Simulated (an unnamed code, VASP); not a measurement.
## InAs: VASP beside the unnamed code

```
In As
1.0
     6.97543    0.00000    0.00000
     0.00000    7.36611    0.00000
     0.00000    0.00000   24.63207
In As
12 12
Direct
  0.96361 0.61352 0.30470
  0.46361 0.38648 0.30470
  0.01011 0.17233 0.36610
  0.51011 0.82767 0.36610
  0.00947 0.66853 0.45899
  0.50947 0.33147 0.45899
  0.00947 0.16853 0.54102
  0.50947 0.83147 0.54102
  0.01012 0.67234 0.63390
  0.51012 0.32766 0.63390
  0.96362 0.11352 0.69529
  0.46362 0.88648 0.69529
  0.61898 0.68689 0.27307
  0.11898 0.31311 0.27307
  0.63300 0.16430 0.37144
  0.13300 0.83570 0.37144
  0.63380 0.66656 0.45471
  0.13380 0.33344 0.45471
  0.63381 0.16656 0.54529
  0.13381 0.83344 0.54529
  0.63301 0.66429 0.62856
  0.13301 0.33571 0.62856
  0.61900 0.18688 0.72693
  0.11900 0.81312 0.72693
```

Alike in both runs: functional PBEsol; dispersion D3(BJ); k mesh 3 × 3 × 1; occupations gaussian, width 0.03 eV; no spin polarisation.

The unnamed code relaxed the structure, and its values are those at the end. VASP's run is a single point on that final structure, the one shown.

|  | VASP | unnamed code |
| --- | --- | --- |
| version | VASP 6.6.1 | unnamed code |
| potentials or method | VASP PAW PBE potentials, release 64 (In_d, As), cutoff 400 eV | scalar-relativistic, plane waves, PAW |
| valence electrons in the cell | 216 | 336 |

```tsv
	VASP	unnamed code	unnamed code less VASP
gap on the k mesh at the Fermi level (eV)	0.79	0.79	0.000
least direct gap on the mesh (eV)	0.79	0.79	0.000
rms of the force components (eV/Å)	0.011	0.011	-0.0001
```

VASP's potentials were made for PBE, not for PBEsol, and the unnamed code warns of the same on its side. VASP's potentials hold 216 valence electrons a cell and the unnamed code's 336, so a difference there can come from the potentials and not from the codes.

Time and hardware:

|  | VASP | unnamed code |
| --- | --- | --- |
| wall time | not given | 31 s |
| run on | 1 core | 2 threads |
| processor | AMD EPYC 7R13 | AMD EPYC 7R13 (Zen 3) |
| GPUs | none | 1 NVIDIA H100 GPU |
| launch command | `mpirun -np 1 vasp_std > vasp.out` | not recorded |

Each run was timed once on a host shared with other jobs, which can slow it. The unnamed code's time covers its whole relaxation, of 6 steps. The unnamed code was a development build.
